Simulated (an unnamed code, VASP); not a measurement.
One calculation of Hf5Te, two programs

```xyz
6
Lattice="6.8225 0.0000 0.0000 0.0000 6.8225 0.0000 0.0000 0.0000 3.3671" Properties=species:S:1:pos:R:3 pbc="T T T"
Hf    5.0907    5.0907    1.6835
Hf    1.7318    1.7318    1.6835
Hf    1.7318    5.0907    1.6835
Hf    5.0907    1.7318    1.6835
Hf    3.4113    3.4113    0.0000
Te    0.0000    0.0000    0.0000
```

Alike in both runs: functional PBE; k mesh 4 × 4 × 6; occupations gaussian, width 0.1 eV; no spin polarisation.

The unnamed code relaxed the structure, and its values are those at the end. VASP's run is a single point on that final structure, the one shown.

```csv
,VASP,unnamed code
version,VASP 6.6.1,unnamed code
potentials or method,"VASP PAW PBE potentials, release 64 (Hf_pv, Te)","scalar-relativistic, plane waves, PAW"
plane-wave cutoff (eV),520,420
valence electrons in the cell,56,146
```

|  | VASP | unnamed code | unnamed code less VASP |
| --- | --- | --- | --- |
| gap on the k mesh at the Fermi level (eV) | none | none | - |
| pressure (GPa) | -0.3 | 0.0 | +0.30 |
| rms of the force components (eV/Å) | 0.005 | 0.000 | -0.0048 |

A gap of «none» marks a metal or a gap that the smearing closes. With one functional, cell and mesh, what is left measures potentials, basis and numerics. VASP's potentials hold 56 valence electrons a cell and the unnamed code's 146, so a difference there can come from the potentials and not from the codes.

Spin-orbit coupling is off throughout.

How long it took:

- unnamed code: 103 s of wall time on 1 thread of an Intel Xeon at 2.7 GHz, started by `dft run input.yaml --threads 1 --pin off --max-ram 2560MiB --backend cpu --events-out ev --progress --plain --runs-dir out`.

Each time is that of a single run on a host shared with other jobs, which can slow it. The unnamed code's time covers its whole relaxation, of 4 steps. The unnamed code was a development build.
